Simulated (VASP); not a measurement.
# GeSe (Pnma) in VASP: further runs

Aim: see how the results for GeSe move with the level of theory and the settings. Levels: revPBE, RPBE+D3(BJ). Tasks: single point.

All numbers are computed with VASP 6.6.1; they aren't measurements. Logs are shortened: lines on timing, memory, paths and dates and some standing lists are left out, and cuts for length are marked.

## 1. The cell of the first run

The structure is orthorhombic, space group Pnma (No. 62). The conventional cell has a = 15.720 Å, b = 3.940 Å, c = 4.548 Å, α = 90.00°, β = 90.00°, γ = 90.00°. Within 3.5 Å of Se (site symmetry m) lie 5 Ge at 2.56 to 3.41 Å. Within 3.5 Å of Ge (site symmetry m) lie 5 Se at 2.56 to 3.41 Å.

## 2. Single point, revPBE

INCAR

```
PREC = Accurate
ENCUT = 500
EDIFF = 1E-6
ISMEAR = -1
SIGMA = 0.05
LREAL = False
LASPH = True
NELM = 120
ALGO = Normal
ISIF = 2
LWAVE = False
LCHARG = False
GGA = RE
NBANDS = 50
GGA_COMPAT = False
```

KPOINTS

```
regular mesh
0
Gamma
  3 7 6
```

POSCAR

```
GeSe
1.0
   15.7198173743      0.0000000000      0.0000000000
    0.0000000000      3.9397569531      0.0000000000
    0.0000000000      0.0000000000      4.5481429146
Se Ge
4 4
Direct
    0.1701801588      0.2500000000      0.4035059163
    0.6701801588      0.2500000000      1.0964940837
    0.3298198412      0.7500000000     -0.0964940837
    0.8298198412      0.7500000000      0.5964940837
    0.8296837688      0.2500000000      0.2093164365
    0.3296837688      0.2500000000      0.2906835635
    0.6703162312      0.7500000000      0.7093164365
    0.1703162312      0.7500000000      0.7906835635
```

Potentials or basis: VASP PAW PBE potentials, release 64 (Se, Ge_d).

Command:

```console
> cat potpaw_PBE.64/Se/POTCAR potpaw_PBE.64/Ge_d/POTCAR > POTCAR
> mpirun -np 1 vasp_std > vasp.out
```

OUTCAR:

```text
PREC = Accurate
   ENCUT = 500
   EDIFF = 1E-6
   ISMEAR = -1
   LREAL = False
   LASPH = True
   NELM = 120
   ISIF = 2
   GGA = RE

 ion  position               nearest neighbor table
   1  0.170  0.250  0.404-   6 2.56   8 2.64   8 2.64
   2  0.670  0.250  0.096-   5 2.56   7 2.64   7 2.64
   3  0.330  0.750  0.904-   8 2.56   6 2.64   6 2.64
   4  0.830  0.750  0.596-   7 2.56   5 2.64   5 2.64
   5  0.830  0.250  0.209-   2 2.56   4 2.64   4 2.64
   6  0.330  0.250  0.291-   1 2.56   3 2.64   3 2.64
   7  0.670  0.750  0.709-   4 2.56   2 2.64   2 2.64
   8  0.170  0.750  0.791-   3 2.56   1 2.64   1 2.64

  LATTYP: Found a simple orthorhombic cell.
 ALAT       =     3.9397569531
 B/A-ratio  =     1.1544222064
 C/A-ratio  =     3.9900474982

  Lattice vectors:

 A1 = (   0.0000000000,   3.9397569531,   0.0000000000)
 A2 = (   0.0000000000,   0.0000000000,   4.5481429146)
 A3 = (  15.7198173743,   0.0000000000,   0.0000000000)

Analysis of symmetry for initial positions (statically):
=====================================================================
 Subroutine PRICEL returns:
 Original cell was already a primitive cell.

 Routine SETGRP: Setting up the symmetry group for a
 simple orthorhombic supercell.

 Subroutine GETGRP returns: Found  8 space group operations
 (whereof  2 operations were pure point group operations)
 out of a pool of  8 trial point group operations.

The static configuration has the point symmetry S_2 .
 The point group associated with its full space group is D_2h.

Analysis of symmetry for dynamics (positions and initial velocities):
=====================================================================
 Subroutine PRICEL returns:
 Original cell was already a primitive cell.

 Routine SETGRP: Setting up the symmetry group for a
 simple orthorhombic supercell.

 Subroutine GETGRP returns: Found  8 space group operations
 (whereof  2 operations were pure point group operations)
 out of a pool of  8 trial point group operations.

The dynamic configuration has the point symmetry S_2 .
 The point group associated with its full space group is D_2h.

 Subroutine INISYM returns: Found  8 space group operations
 (whereof  2 operations are pure point group operations),
 and found     1 'primitive' translations

----------------------------------------------------------------------------------------

                                     Primitive cell

  volume of cell :     281.6768

  direct lattice vectors                    reciprocal lattice vectors
    15.719817374  0.000000000  0.000000000     0.063613971  0.000000000  0.000000000
     0.000000000  3.939756953  0.000000000     0.000000000  0.253822764  0.000000000
     0.000000000  0.000000000  4.548142915     0.000000000  0.000000000  0.219869960

  length of vectors
    15.719817374  3.939756953  4.548142915     0.063613971  0.253822764  0.219869960

  position of ions in fractional coordinates (direct lattice)
     0.170180159  0.250000000  0.403505916
     0.670180159  0.250000000  0.096494084
     0.329819841  0.750000000  0.903505916
     0.829819841  0.750000000  0.596494084
     0.829683769  0.250000000  0.209316437
     0.329683769  0.250000000  0.290683563
     0.670316231  0.750000000  0.709316437
     0.170316231  0.750000000  0.790683563

  ion indices of the primitive-cell ions
   primitive index   ion index
                 1           1
                 2           2
                 3           3
                 4           4
                 5           5
                 6           6
                 7           7
                 8           8

----------------------------------------------------------------------------------------

 KPOINTS: regular mesh

Automatic generation of k-mesh.
 Grid dimensions read from file:
 generate k-points for:    3    7    6

 Generating k-lattice:

  Cartesian coordinates                     Fractional coordinates (reciprocal lattice)
     0.021204657  0.000000000  0.000000000     0.333333333  0.000000000  0.000000000
     0.000000000  0.036260395  0.000000000     0.000000000  0.142857143  0.000000000
     0.000000000  0.000000000  0.036644993     0.000000000  0.000000000  0.166666667

  Length of vectors
     0.021204657  0.036260395  0.036644993

  Shift w.r.t. Gamma in fractional coordinates (k-lattice)
     0.000000000  0.000000000  0.000000000

 Subroutine IBZKPT returns following result:
 ===========================================

 Found     32 irreducible k-points:

 Following reciprocal coordinates:
            Coordinates               Weight
  0.000000  0.000000  0.000000      1.000000
  0.333333  0.000000  0.000000      2.000000
  0.000000  0.142857  0.000000      2.000000
  0.333333  0.142857  0.000000      4.000000
  0.000000  0.285714  0.000000      2.000000
  0.333333  0.285714  0.000000      4.000000
[... 16 lines left out ...]
  0.000000  0.428571  0.333333      4.000000
  0.333333  0.428571  0.333333      8.000000
 [... further k-points ...]
   k-points           NKPTS =     32   k-points in BZ     NKDIM =     32   number of bands    NBANDS=     50
   number of dos      NEDOS =    301   number of ions     NIONS =      8
   total plane-waves  NPLWV = 129600
   dimension x,y,z NGX =   120 NGY =   30 NGZ =   36
   dimension x,y,z NGXF=   240 NGYF=   60 NGZF=   72
   ions per type =               4   4
   NGX,Y,Z   is equivalent  to a cutoff of  12.69, 12.66, 13.16 a.u.
   NGXF,Y,Z  is equivalent  to a cutoff of  25.38, 25.32, 26.32 a.u.
 SYSTEM =  unknown system
   PREC   = accura    normal or accurate (medium, high low for compatibility)
   ISTART =      0    job   : 0-new  1-cont  2-samecut
   ICHARG =      2    charge: 1-file 2-atom 10-const
   ISPIN  =      1    spin polarized calculation?
   LNONCOLLINEAR =      F non collinear calculations
   LSORBIT =      F    spin-orbit coupling
   LASPH  =      T    aspherical Exc in radial PAW
   ENCUT  =  500.0 eV  36.75 Ry    6.06 a.u.  28.66  7.18  8.29*2*pi/ulx,y,z
   NELM   =    120;   NELMIN=  2; NELMDL= -5     # of ELM steps
   EDIFF  = 0.1E-05   stopping-criterion for ELM
   LREAL  =      F    real-space projection
   EDIFFG = 0.1E-04   stopping-criterion for IOM
   NSW    =      0    number of steps for IOM
   IBRION =     -1    ionic relax: 0-MD 1-quasi-New 2-CG
   NFREE  =      0    steps in history (QN), initial steepest desc. (CG)
   ISIF   =      2    stress and relaxation
   ISYM   =      2    0-nonsym 1-usesym 2-fastsym
   POTIM  = 0.5000    time-step for ionic-motion
   TEBEG  =    0.0;   TEEND  =   0.0 temperature during run
   PSTRESS=    0.0 pullay stress
   NELECT =      80.0000    total number of electrons
   NUPDOWN=      -1.0000    fix difference up-down
   EMIN   =  10.00;   EMAX   =-10.00  energy-range for DOS
   EFERMI =   0.00;   METHOD = LEGACY
   ISMEAR =    -1;   SIGMA  =   0.05  broadening in eV -4-tet -1-fermi 0-gaus
   EFERMI_NEDOS =   21; number of points for ismear=-14 and -15
   IALGO  =     38    algorithm
   IMIX   =      4    mixing-type and parameters
     AMIX     =   0.40;   BMIX     =  1.00
     AMIX_MAG =   1.60;   BMIX_MAG =  1.00
  volume/ion in A,a.u.               =      35.21       237.61
  Fermi-wavevector in a.u.,A,eV,Ry     =   1.076105  2.033543 15.755561  1.158001
  Thomas-Fermi vector in A             =   2.211980
   LORBIT       =      0    0 simple, 1 ext, 2 COOP (PROOUT), +10 PAW based schemes
   GGA     = RE    functional components
   LHFCALC =     F    Hartree Fock is set to
   AEXX    =    0.0000 exact exchange contribution
   IVDW    =     0    specifies the selected vdW correction
   LEPSILON=     F    determine dielectric tensor
   LRPA    =     F    only Hartree local field effects (RPA)
 non-spin polarized calculation
  energy-cutoff  :      500.00
  volume of cell :      281.68
 maximum number of plane-waves:      7200
 NGX is ok and might be reduce to   120
   NGX = 57   NGY = 15   NGZ = 17

 number of electron      80.0000003 magnetization

 Free energy of the ion-electron system (eV)
  ---------------------------------------------------
  ext. energy  EPLUGINS =         0.00000000
  ---------------------------------------------------
  free energy    TOTEN  =       -31.63161276 eV

  energy without entropy =      -31.63161270  energy(sigma->0) =      -31.63161273

 E-fermi :   1.8068     XC(G=0):  -7.3182

 val. band max:        1.0525499238   @ k =   0.0000   0.0000   0.3333
 cond. band min:       2.5819623256   @ k =   0.0000   0.4286   0.0000
 fundamental gap:      1.5294124018
 Fermi energy:         1.8067925527

 k-point     1 :       0.0000    0.0000    0.0000
  band No.  band energies     occupation
      1     -23.2894      2.00000
      2     -23.2894      2.00000
      3     -23.2889      2.00000
      4     -23.2889      2.00000
      5     -23.2864      2.00000
      6     -23.2864      2.00000
[... 42 lines left out ...]
     49       6.0257      0.00000
     50       6.4397      0.00000

 k-point     2 :       0.3333    0.0000    0.0000
  band No.  band energies     occupation
      1     -23.2894      2.00000
      2     -23.2894      2.00000
      3     -23.2889      2.00000
      4     -23.2889      2.00000
      5     -23.2864      2.00000
      6     -23.2864      2.00000
[... 42 lines left out ...]
     49       6.2429      0.00000
     50       6.4482      0.00000

 k-point     3 :       0.0000    0.1429    0.0000
  band No.  band energies     occupation
      1     -23.2895      2.00000
      2     -23.2895      2.00000
      3     -23.2892      2.00000
      4     -23.2892      2.00000
      5     -23.2863      2.00000
      6     -23.2863      2.00000
[... 1102 lines left out ...]
     49       6.0917      0.00000
     50       6.1387      0.00000

 k-point    24 :       0.3333    0.4286    0.3333
  band No.  band energies     occupation
      1     -23.2925      2.00000
      2     -23.2925      2.00000
      3     -23.2924      2.00000
      4     -23.2924      2.00000
      5     -23.2821      2.00000
      6     -23.2821      2.00000
[... 42 lines left out ...]
     49       6.1028      0.00000
     50       6.1252      0.00000

 [... further k-points ...]

------------------------ aborting loop because EDIFF is reached ----------------------------------------

  FORCE on cell =-STRESS in cart. coord.  units (eV):
  Direction    XX          YY          ZZ          XY          YZ          ZX
  --------------------------------------------------------------------------------------
  -------------------------------------------------------------------------------------
  Total        0.0884914     -0.0027706     -0.0281009      0.0000000      0.0000000      0.0000000
  in kB        0.5033391     -0.0157594     -0.1598377      0.0000000      0.0000000      0.0000000
  external PRESSURE =       0.1092473 kB  Pullay stress =       0.0000000 kB

 VOLUME and BASIS-vectors are now :
 -----------------------------------------------------------------------------
  energy-cutoff  :      500.00
  volume of cell :      281.68
      direct lattice vectors                 reciprocal lattice vectors
    15.719817374  0.000000000  0.000000000     0.063613971  0.000000000  0.000000000
     0.000000000  3.939756953  0.000000000     0.000000000  0.253822764  0.000000000
     0.000000000  0.000000000  4.548142915     0.000000000  0.000000000  0.219869960

 POSITION                                       TOTAL-FORCE (eV/Angst)
 -----------------------------------------------------------------------------------
      2.67520      0.98494      1.83520        -0.006628      0.000000     -0.010265
     10.53511      0.98494      0.43887        -0.006628      0.000000      0.010265
      5.18471      2.95482      4.10927         0.006628      0.000000     -0.010265
     13.04462      2.95482      2.71294         0.006628      0.000000      0.010265
     13.04248      0.98494      0.95200         0.008804      0.000000     -0.009153
      5.18257      0.98494      1.32207         0.008804     -0.000000      0.009153
     10.53725      2.95482      3.22607        -0.008804      0.000000     -0.009153
      2.67734      2.95482      3.59614        -0.008804     -0.000000      0.009153
 -----------------------------------------------------------------------------------
    total drift:                                0.000000     -0.000000     -0.000000

  FREE ENERGIE OF THE ION-ELECTRON SYSTEM (eV)
  ---------------------------------------------------
  free  energy   TOTEN  =       -31.6316127605 eV

  energy  without entropy=      -31.6316127005  energy(sigma->0) =      -31.63161273
```

Wall time 13 min (1 thread of AMD EPYC 7R13, shared host); peak memory 0.5 GiB.

What came out:

* Free energy: -31.6316 eV
* Pressure: 0.0 GPa
* Largest force: 0.013 eV/Å
* Band gap on the k mesh: 1.53 eV (least direct gap 1.63 eV)

Forces on the atoms (eV/Å):
```
Se  -0.007  0.000 -0.010
Se  -0.007  0.000  0.010
Se   0.007  0.000 -0.010
Se   0.007  0.000  0.010
Ge   0.009  0.000 -0.009
Ge   0.009  0.000  0.009
Ge  -0.009  0.000 -0.009
Ge  -0.009  0.000  0.009
```

Caveat: the PAW data sets were made with another functional, which shifts forces and pressure a little. A k mesh can miss the band edges.

(Part 1 of 2 ends here.)
